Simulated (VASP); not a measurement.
Input of a VASP 6.6.1 run:

INCAR

```
SYSTEM = ZnGe4
ALGO     = Normal         ! electronic algorithm
EDIFF    = 1E-6           ! SCF threshold, eV
ENCUT    = 500            ! plane-wave cutoff, eV
GGA      = PE             ! functional
GGA_COMPAT= .FALSE.      
ISIF     = 2              ! what is computed and relaxed
ISMEAR   = 0              ! smearing method
LASPH    = .TRUE.         ! aspherical terms in the spheres
LCHARG   = .FALSE.        ! write CHGCAR
LREAL    = .FALSE.        ! projectors in reciprocal space
LWAVE    = .FALSE.        ! write WAVECAR
NBANDS   = 42             ! bands
NELM     = 120            ! most SCF steps
PREC     = Accurate       ! precision mode
SIGMA    = 0.2            ! smearing width, eV
```

KPOINTS

```
k-points
0
G
  6 6 2
  0 0 0
```

Contents of POSCAR:

```
ZnGe4
1.0
    3.4160249003      0.0000000000      0.0000000000
   -1.7080124501      2.9583643436      0.0000000000
    0.0000000000      0.0000000000      9.4900304644
Zn Ge
1 4
Direct
    0.0000000000      0.0000000000      0.0000000000
    0.3333333333      0.6666666667      0.8061233430
    0.3333333333      0.6666666667      0.3953307439
    0.6666666667      0.3333333333      0.1938766570
    0.6666666667      0.3333333333      0.6046692561
```

Potentials or basis: VASP PAW PBE potentials, release 64 (Zn, Ge_d).

Launch:

```console
$ cat potpaw_PBE.64/Zn/POTCAR potpaw_PBE.64/Ge_d/POTCAR > POTCAR
$ mpirun -np 1 vasp_std > vasp.out
```

What does it give for the band gap on the k mesh?

Zero (bands 34 and 35 overlap by 5.58 eV).

What does it give for the largest force?

0.065 eV/Å.

Stress tensor (GPa, compression positive):
```
0.25 0.00 0.00
0.00 0.25 0.00
0.00 0.00 0.37
```

Timing: the PBE single point behind this (5 atoms in its input) took 60 s (wall time) on one MPI rank of Intel Xeon 8481C. The host was shared with other jobs, which can slow a run.
